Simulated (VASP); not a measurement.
# Ni (P6_3/mmc) in VASP: further runs

The runs below take Ni through single point, relaxation of cell and atoms, with BLYP.

Everything below comes from runs of VASP 6.6.1. Logs are shortened: lines on timing, memory, paths and dates and some standing lists are left out, and cuts for length are marked.

## Step 1: The cell of the first run

The structure is hexagonal, space group P6_3/mmc (No. 194). The conventional cell has a = 2.591 Å, b = 2.591 Å, c = 8.495 Å, α = 90.00°, β = 90.00°, γ = 120.00°. Within 3.4 Å of Ni (site symmetry -3m) lie 12 Ni at 2.59 to 2.60 Å. Within 3.4 Å of Ni (site symmetry -6m2) lie 12 Ni at 2.59 to 2.60 Å.

This isn't the form of Ni at room conditions, which is fcc.

## Step 2: Single point, BLYP (12.34 Å³/atom)

Input file INCAR:

```
SYSTEM = Ni
  PREC = Accurate
  ENCUT = 520
  EDIFF = 1E-6
  ISMEAR = -1
  SIGMA = 0.1
  LREAL = .FALSE.
  LASPH = .TRUE.
  NELM = 60
  ALGO = Normal
  ISIF = 2
  LWAVE = .FALSE.
  LCHARG = .FALSE.
  GGA = B5
  ALDAX = 1.0
  AGGAX = 1.0
  AGGAC = 1.0
  ALDAC = 0.0
  NBANDS = 28
```

Input file KPOINTS:

```
Automatic mesh
0
G
  16 16 5
  0 0 0
```

Input file POSCAR:

```
Ni
1.0
    2.5906858287      0.0000000000      0.0000000000
   -1.2953429144      2.2435997409      0.0000000000
    0.0000000000      0.0000000000      8.4952223351
Ni
4
Direct
    0.0000000000      1.0000000000      0.0000000000
    0.0000000000      1.0000000000      0.5000000000
    0.3333333333      0.6666666667      0.2500000000
    0.6666666667      0.3333333333      0.7500000000
```

Potentials or basis: VASP PAW PBE potentials, release 64 (Ni).

Started as:

```sh
$ cat potpaw_PBE.64/Ni/POTCAR > POTCAR
$ mpirun -np 1 vasp_std > vasp.out
```

OUTCAR:

```text
SYSTEM = Ni
   PREC = Accurate
   ENCUT = 520
   EDIFF = 1E-6
   ISMEAR = -1
   LREAL = .FALSE.
   LASPH = .TRUE.
   NELM = 60
   ISIF = 2
   GGA = B5

 ion  position               nearest neighbor table
   1  0.000  0.000  0.000-   3 2.60   4 2.60   4 2.60   3 2.60   4 2.60   3 2.60
   2  0.000  0.000  0.500-   3 2.60   4 2.60   4 2.60   3 2.60   4 2.60   3 2.60
   3  0.333  0.667  0.250-   1 2.60   2 2.60   1 2.60   2 2.60   1 2.60   2 2.60
   4  0.667  0.333  0.750-   1 2.60   2 2.60   1 2.60   2 2.60   1 2.60   2 2.60

  LATTYP: Found a hexagonal cell.
 ALAT       =     2.5906858287
 C/A-ratio  =     3.2791403114

  Lattice vectors:

 A1 = (   2.5906858287,   0.0000000000,   0.0000000000)
 A2 = (  -1.2953429144,   2.2435997409,   0.0000000000)
 A3 = (   0.0000000000,   0.0000000000,   8.4952223351)

Analysis of symmetry for initial positions (statically):
=====================================================================
 Subroutine PRICEL returns:
 Original cell was already a primitive cell.

 Routine SETGRP: Setting up the symmetry group for a
 hexagonal supercell.

 Subroutine GETGRP returns: Found 24 space group operations
 (whereof 12 operations were pure point group operations)
 out of a pool of 24 trial point group operations.

The static configuration has the point symmetry D_3d.
 The point group associated with its full space group is D_6h.

Analysis of symmetry for dynamics (positions and initial velocities):
=====================================================================
 Subroutine PRICEL returns:
 Original cell was already a primitive cell.

 Routine SETGRP: Setting up the symmetry group for a
 hexagonal supercell.

 Subroutine GETGRP returns: Found 24 space group operations
 (whereof 12 operations were pure point group operations)
 out of a pool of 24 trial point group operations.

The dynamic configuration has the point symmetry D_3d.
 The point group associated with its full space group is D_6h.

 Subroutine INISYM returns: Found 24 space group operations
 (whereof 12 operations are pure point group operations),
 and found     1 'primitive' translations

----------------------------------------------------------------------------------------

                                     Primitive cell

  volume of cell :      49.3782

  direct lattice vectors                    reciprocal lattice vectors
     2.590685829  0.000000000  0.000000000     0.385998174  0.222856150  0.000000000
    -1.295342914  2.243599741  0.000000000     0.000000000  0.445712300  0.000000000
     0.000000000  0.000000000  8.495222335     0.000000000  0.000000000  0.117713223

  length of vectors
     2.590685829  2.590685829  8.495222335     0.445712300  0.445712300  0.117713223

  position of ions in fractional coordinates (direct lattice)
     0.000000000  0.000000000  0.000000000
     0.000000000  0.000000000  0.500000000
     0.333333333  0.666666667  0.250000000
     0.666666667  0.333333333  0.750000000

  ion indices of the primitive-cell ions
   primitive index   ion index
                 1           1
                 2           2
                 3           3
                 4           4

----------------------------------------------------------------------------------------

 KPOINTS: Automatic mesh

Automatic generation of k-mesh.
 Grid dimensions read from file:
 generate k-points for:   16   16    5

 Generating k-lattice:

  Cartesian coordinates                     Fractional coordinates (reciprocal lattice)
     0.024124886  0.013928509  0.000000000     0.062500000  0.000000000  0.000000000
     0.000000000  0.027857019  0.000000000     0.000000000  0.062500000  0.000000000
     0.000000000  0.000000000  0.023542645     0.000000000  0.000000000  0.200000000

  Length of vectors
     0.027857019  0.027857019  0.023542645

  Shift w.r.t. Gamma in fractional coordinates (k-lattice)
     0.000000000  0.000000000  0.000000000

 Subroutine IBZKPT returns following result:
 ===========================================

 Found     90 irreducible k-points:

 Following reciprocal coordinates:
            Coordinates               Weight
  0.000000  0.000000  0.000000      1.000000
  0.062500  0.000000  0.000000      6.000000
  0.125000  0.000000  0.000000      6.000000
  0.187500 -0.000000  0.000000      6.000000
  0.250000  0.000000  0.000000      6.000000
  0.312500  0.000000  0.000000      6.000000
[... 16 lines left out ...]
  0.187500  0.187500  0.000000      6.000000
  0.250000  0.187500  0.000000     12.000000
 [... further k-points ...]
   k-points           NKPTS =     90   k-points in BZ     NKDIM =     90   number of bands    NBANDS=     28
   number of dos      NEDOS =    301   number of ions     NIONS =      4
   total plane-waves  NPLWV =  25600
   dimension x,y,z NGX =    20 NGY =   20 NGZ =   64
   dimension x,y,z NGXF=    40 NGYF=   40 NGZF=  128
   ions per type =               4
   NGX,Y,Z   is equivalent  to a cutoff of  12.83, 12.83, 12.52 a.u.
   NGXF,Y,Z  is equivalent  to a cutoff of  25.67, 25.67, 25.05 a.u.
 SYSTEM =  Ni
   PREC   = accura    normal or accurate (medium, high low for compatibility)
   ISTART =      0    job   : 0-new  1-cont  2-samecut
   ICHARG =      2    charge: 1-file 2-atom 10-const
   ISPIN  =      1    spin polarized calculation?
   LNONCOLLINEAR =      F non collinear calculations
   LSORBIT =      F    spin-orbit coupling
   LASPH  =      T    aspherical Exc in radial PAW
   ENCUT  =  520.0 eV  38.22 Ry    6.18 a.u.   4.82  4.82 15.80*2*pi/ulx,y,z
   NELM   =     60;   NELMIN=  2; NELMDL= -5     # of ELM steps
   EDIFF  = 0.1E-05   stopping-criterion for ELM
   LREAL  =      F    real-space projection
   EDIFFG = 0.1E-04   stopping-criterion for IOM
   NSW    =      0    number of steps for IOM
   IBRION =     -1    ionic relax: 0-MD 1-quasi-New 2-CG
   NFREE  =      0    steps in history (QN), initial steepest desc. (CG)
   ISIF   =      2    stress and relaxation
   ISYM   =      2    0-nonsym 1-usesym 2-fastsym
   POTIM  = 0.5000    time-step for ionic-motion
   TEBEG  =    0.0;   TEEND  =   0.0 temperature during run
   PSTRESS=    0.0 pullay stress
   NELECT =      40.0000    total number of electrons
   NUPDOWN=      -1.0000    fix difference up-down
   EMIN   =  10.00;   EMAX   =-10.00  energy-range for DOS
   EFERMI =   0.00;   METHOD = LEGACY
   ISMEAR =    -1;   SIGMA  =   0.10  broadening in eV -4-tet -1-fermi 0-gaus
   EFERMI_NEDOS =   21; number of points for ismear=-14 and -15
   IALGO  =     38    algorithm
   IMIX   =      4    mixing-type and parameters
     AMIX     =   0.40;   BMIX     =  1.00
     AMIX_MAG =   1.60;   BMIX_MAG =  1.00
  volume/ion in A,a.u.               =      12.34        83.31
  Fermi-wavevector in a.u.,A,eV,Ry     =   1.526101  2.883912 31.687744  2.328983
  Thomas-Fermi vector in A             =   2.634180
   LORBIT       =      0    0 simple, 1 ext, 2 COOP (PROOUT), +10 PAW based schemes
   GGA     = B5    functional components
   LHFCALC =     F    Hartree Fock is set to
   AEXX    =    0.0000 exact exchange contribution
   IVDW    =     0    specifies the selected vdW correction
   LEPSILON=     F    determine dielectric tensor
   LRPA    =     F    only Hartree local field effects (RPA)
 non-spin polarized calculation
  energy-cutoff  :      520.00
  volume of cell :       49.38
 maximum number of plane-waves:      1350
 NGX is ok and might be reduce to    20
   NGX =  9   NGY =  9   NGZ = 31

 number of electron      39.9999974 magnetization

 Free energy of the ion-electron system (eV)
  ---------------------------------------------------
  ext. energy  EPLUGINS =         0.00000000
  ---------------------------------------------------
  free energy    TOTEN  =       -18.25816487 eV

  energy without entropy =      -17.86649113  energy(sigma->0) =      -18.06232800

 E-fermi :   7.9840     XC(G=0): -11.9437

 val. band max:        7.9823218516   @ k =   0.2500   0.2500   0.0000
 cond. band min:       7.9846262880   @ k =   0.3750  -0.0000   0.4000
 fundamental gap:      0.0023044364
 Fermi energy:         7.9839962006

 k-point     1 :       0.0000    0.0000    0.0000
  band No.  band energies     occupation
      1       0.1082      2.00000
      2       2.1633      2.00000
      3       2.1636      2.00000
      4       4.2162      2.00000
      5       6.1211      2.00000
      6       6.1439      2.00000
[... 20 lines left out ...]
     27      21.4380      0.00000
     28      29.8792      0.00000

 k-point     2 :       0.0625    0.0000    0.0000
  band No.  band energies     occupation
      1       0.2327      2.00000
      2       2.2747      2.00000
      3       2.2750      2.00000
      4       4.2951      2.00000
      5       6.0585      2.00000
      6       6.1119      2.00000
[... 20 lines left out ...]
     27      21.5331      0.00000
     28      28.0605      0.00000

 k-point     3 :       0.1250    0.0000    0.0000
  band No.  band energies     occupation
      1       0.6011      2.00000
      2       2.5976      2.00000
      3       2.5978      2.00000
      4       4.5142      2.00000
      5       5.9220      2.00000
      6       6.0313      2.00000
[... 20 lines left out ...]
     27      21.8129      0.00000
     28      25.1260      0.00000

 k-point     4 :       0.1875   -0.0000    0.0000
  band No.  band energies     occupation
      1       1.1966      2.00000
      2       3.0909      2.00000
      3       3.0913      2.00000
      4       4.8115      2.00000
      5       5.7797      2.00000
      6       5.9074      2.00000
[... 20 lines left out ...]
     27      22.2342      0.00000
     28      22.5364      0.00000

 k-point     5 :       0.2500    0.0000    0.0000
  band No.  band energies     occupation
      1       1.9824      2.00000
      2       3.6570      2.00000
      3       3.6588      2.00000
      4       5.0493      2.00000
      5       5.6764      2.00000
      6       5.6856      2.00000
[... 20 lines left out ...]
     27      21.4879      0.00000
     28      21.5958      0.00000

 k-point     6 :       0.3125    0.0000    0.0000
  band No.  band energies     occupation
      1       2.8805      2.00000
      2       4.1175      2.00000
      3       4.1277      2.00000
      4       5.0810      2.00000
      5       5.4699      2.00000
      6       5.5991      2.00000
[... 463 lines left out ...]
      5       5.4160      2.00000
      6       5.4271      2.00000
[... 20 lines left out ...]
     27      17.1542      0.00000
     28      17.3103      0.00000

 k-point    22 :       0.4375    0.1250    0.0000
  band No.  band energies     occupation
      1       4.4887      2.00000
      2       4.5858      2.00000
      3       4.9170      2.00000
      4       5.1151      2.00000
      5       5.4010      2.00000
      6       5.4116      2.00000
[... 20 lines left out ...]
     27      18.0714      0.00000
     28      18.1460      0.00000

 k-point    23 :       0.1875    0.1875    0.0000
  band No.  band energies     occupation
      1       3.1145      2.00000
      2       4.3577      2.00000
      3       4.3633      2.00000
      4       5.3951      2.00000
      5       5.4134      2.00000
      6       5.5490      2.00000
[... 20 lines left out ...]
     27      18.7977      0.00000
     28      20.8304      0.00000

 k-point    24 :       0.2500    0.1875    0.0000
  band No.  band energies     occupation
      1       3.9482      2.00000
      2       4.6751      2.00000
      3       4.6897      2.00000
      4       5.3139      2.00000
      5       5.3328      2.00000
      6       5.5631      2.00000
[... 20 lines left out ...]
     27      18.0068      0.00000
     28      18.6508      0.00000

 [... further k-points ...]

------------------------ aborting loop because EDIFF is reached ----------------------------------------

  FORCE on cell =-STRESS in cart. coord.  units (eV):
  Direction    XX          YY          ZZ          XY          YZ          ZX
  --------------------------------------------------------------------------------------
  -------------------------------------------------------------------------------------
  Total       -3.2035731     -3.2035731     -3.2221052      0.0000000     -0.0000000      0.0000000
  in kB     -103.9466127   -103.9466127   -104.5479236      0.0000000     -0.0000000      0.0000000
  external PRESSURE =    -104.1470497 kB  Pullay stress =       0.0000000 kB

 VOLUME and BASIS-vectors are now :
 -----------------------------------------------------------------------------
  energy-cutoff  :      520.00
  volume of cell :       49.38
      direct lattice vectors                 reciprocal lattice vectors
     2.590685829  0.000000000  0.000000000     0.385998174  0.222856150  0.000000000
    -1.295342914  2.243599741  0.000000000     0.000000000  0.445712300  0.000000000
     0.000000000  0.000000000  8.495222335     0.000000000  0.000000000  0.117713223

 POSITION                                       TOTAL-FORCE (eV/Angst)
 -----------------------------------------------------------------------------------
      0.00000      0.00000      0.00000        -0.000000      0.000000     -0.000000
      0.00000      0.00000      4.24761        -0.000000      0.000000     -0.000000
     -0.00000      1.49573      2.12381         0.000000     -0.000000      0.000000
      1.29534      0.74787      6.37142        -0.000000      0.000000     -0.000000
 -----------------------------------------------------------------------------------
    total drift:                                0.000000     -0.000000      0.000000

  FREE ENERGIE OF THE ION-ELECTRON SYSTEM (eV)
  ---------------------------------------------------
  free  energy   TOTEN  =       -18.2581648698 eV

  energy  without entropy=      -17.8664911296  energy(sigma->0) =      -18.06232800
```

Wall time 72 s (1 thread of Intel Xeon 6975P-C (Granite Rapids), shared host); peak memory 0.22 GiB.

What came out:

```yaml
Free_energy: -18.2582 eV
Pressure: -10.4 GPa
Band_gap_on_the_k_mesh: zero (bands 20 and 21 overlap by 0.49 eV)
```

Caveat: the cell stands under tension; the PAW data sets were made with another functional, which shifts forces and pressure a little; the run has no spin polarisation. Spin polarisation is off, so any magnetic state and its effect on volume and gap are missing.

[end of part 1 of 2]
